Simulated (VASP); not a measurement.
# GaN (v_r1.b): single point with PBEsol+D4

GaN (v_r1.b), a slab with vacuum:

```
Ga N
1.0
     3.15140    0.00000    0.00000
    -1.57570    2.72919    0.00000
     0.00000    0.00000   21.32000
Ga N
1 1
Direct
  0.00000 0.00000 0.64106
  0.33333 0.66667 0.64285
```

```yaml
Program: VASP 6.6.1
Task: single point
Functional: PBEsol
Dispersion: D4
Potentials_or_basis: VASP PAW PBE potentials, release 64 (Ga_d, N)
Cutoff: 520 eV
k_mesh: 12 × 12 × 1
Occupations: gaussian, width 0.04 eV
Spin: no spin polarisation
```

The largest force is 0.139 eV/Å. The band gap on the k mesh is 2.50 eV, indirect (least direct gap 2.67 eV) and the dispersion energy per atom is -0.077 eV.

Forces in eV/Å, atoms in the order of the input:
```
Ga   0.000  0.000  0.139
N    0.000  0.000 -0.139
```

Levels at points of the mesh, in eV from the valence-band top:
```csv
k point,band 7,band 8,band 9,band 10,band 11,band 12
"(0.00, 0.00, 0.00)",-2.78,-0.17,-0.17,2.50,4.92,5.27
"(0.50, 0.00, 0.00)",-6.26,-2.12,-0.37,4.83,5.60,8.53
```

It took 2.1 min on 1 thread of Intel(R) Xeon(R) Platinum 8375C CPU @ 2.90GHz (Ice Lake) (shared host), peak memory 0.3 GiB.

Caveat: the PAW data sets were made with another functional, which shifts forces and pressure a little.
